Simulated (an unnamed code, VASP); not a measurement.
## One calculation of V2O5, two programs

Contents of POSCAR:

```
V2O5
1.0
    3.5710000000      0.0000000000      0.0000000000
    0.0000000000     11.5440000000      0.0000000000
    0.0000000000      0.0000000000      4.3830000000
V O
4 10
Direct
    0.0000000000      0.3516086059      0.8877088431
    0.0000000000      0.6483913941      0.8877088431
    0.5000000000      0.8516086059      0.1122911569
    0.5000000000      0.1483913941      0.1122911569
    0.0000000000      0.1810712686      0.0056871574
    0.0000000000      0.8189287314      0.0056871574
    0.5000000000      0.6810712686      0.9943128426
    0.5000000000      0.3189287314      0.9943128426
    0.0000000000      0.3550685507      0.5264217337
    0.0000000000      0.6449314493      0.5264217337
    0.5000000000      0.8550685507      0.4735782663
    0.5000000000      0.1449314493      0.4735782663
    0.0000000000      0.5000000000      0.9981724304
    0.5000000000      0.0000000000      0.0018275696
```

File INCAR.step1:

```
ALGO = Normal
EDIFF = 1E-5
ENCUT = 910
GGA = PE
GGA_COMPAT = False
ISMEAR = -1
LASPH = True
LCHARG = False
LREAL = False
LWAVE = True
NBANDS = 69
NELM = 120
PREC = Accurate
SIGMA = 0.02
```

The input INCAR.step2:

```
ALGO = Normal
EDIFF = 1E-7
ENCUT = 910
GGA_COMPAT = False
ISIF = 2
ISMEAR = -1
ISTART = 1
LASPH = True
LCHARG = False
LEFG = True
LMIXTAU = True
LREAL = False
LWAVE = False
METAGGA = R2SCAN
NBANDS = 69
NELM = 120
PREC = Accurate
SIGMA = 0.02
```

The input KPOINTS:

```
k-points
0
Gamma
  6 2 5
```

Input for the unnamed code:

```yaml
crystal:
  lattice:
    - [3.571, 0.0, 0.0]
    - [0.0, 11.544, 0.0]
    - [0.0, 0.0, 4.383]
  atoms:
    - { symbol: V, position: [0.0, 0.3516086059, 0.8877088431] }
    - { symbol: V, position: [0.0, 0.6483913941, 0.8877088431] }
    - { symbol: V, position: [0.5, 0.8516086059, 0.1122911569] }
    - { symbol: V, position: [0.5, 0.1483913941, 0.1122911569] }
    - { symbol: O, position: [0.0, 0.1810712686, 0.0056871574] }
    - { symbol: O, position: [0.0, 0.8189287314, 0.0056871574] }
    - { symbol: O, position: [0.5, 0.6810712686, 0.9943128426] }
    - { symbol: O, position: [0.5, 0.3189287314, 0.9943128426] }
    - { symbol: O, position: [0.0, 0.3550685507, 0.5264217337] }
    - { symbol: O, position: [0.0, 0.6449314493, 0.5264217337] }
    - { symbol: O, position: [0.5, 0.8550685507, 0.4735782663] }
    - { symbol: O, position: [0.5, 0.1449314493, 0.4735782663] }
    - { symbol: O, position: [0.0, 0.5, 0.9981724304] }
    - { symbol: O, position: [0.5, 0.0, 0.0018275696] }
kpoints:
  mp_grid: { grid: [6, 2, 5] }
scf:
  occupations: { method: fermi_dirac, width: 0.02 }
hamiltonian:
  xc: r2scan
  pseudopotentials: { kind: paw }
output:
  forces: true
  stress: true
  populations: true
  efg:
    quadrupole_moments_barn: { V: -0.052, O: -0.02558 }
    contact_densities: true
```

Alike in both runs: task electric field gradients; functional r2SCAN; k mesh 6 × 2 × 5; occupations fermi-dirac, width 0.02 eV; no spin polarisation.

|  | VASP | unnamed code |
| --- | --- | --- |
| version | VASP 6.6.1 | unnamed code |
| potentials or method | VASP PAW PBE potentials, release 64 (V_sv, O_h) | plane-wave PAW, scalar-relativistic |
| plane-wave cutoff (eV) | 910 | 500 |
| valence electrons in the cell | 112 | 112 |

```csv
,VASP,unnamed code,unnamed code less VASP
gap on the k mesh at the Fermi level (eV),2.20,2.18,-0.019
rms of the force components (eV/Å),0.061,0.224,+0.1638
size of Vzz on the site where it differs most (V/Å²),9.8,8.3,-1.46
```

VASP's potentials were made for PBE, not for r2SCAN. Atom by atom the forces differ by 0.188 eV/Å (rms over components). One of these differences is far larger than is usual between the two programs; its cause wasn't traced.

Noted on VASP's run: the cutoff is under 1.25 times that of the potentials, so the pressure is a little rough.

Time and hardware:

|  | unnamed code | VASP |
| --- | --- | --- |
| wall time | 64 s | not given |
| run on | 1 thread | 1 core |
| processor | Arm Neoverse V1 | AMD EPYC 7R13 (Zen 3) |
| launch command | `dft run input.yaml --threads 1 --pin off --max-ram 2560MiB --backend cpu --events-out ev --progress --plain --runs-dir out` | `mpirun -np 1 vasp_std > vasp.out` |

Each time is that of a single run on a host shared with other jobs, which can slow it. A run may also have computed things that aren't shown. The unnamed code was a development build.
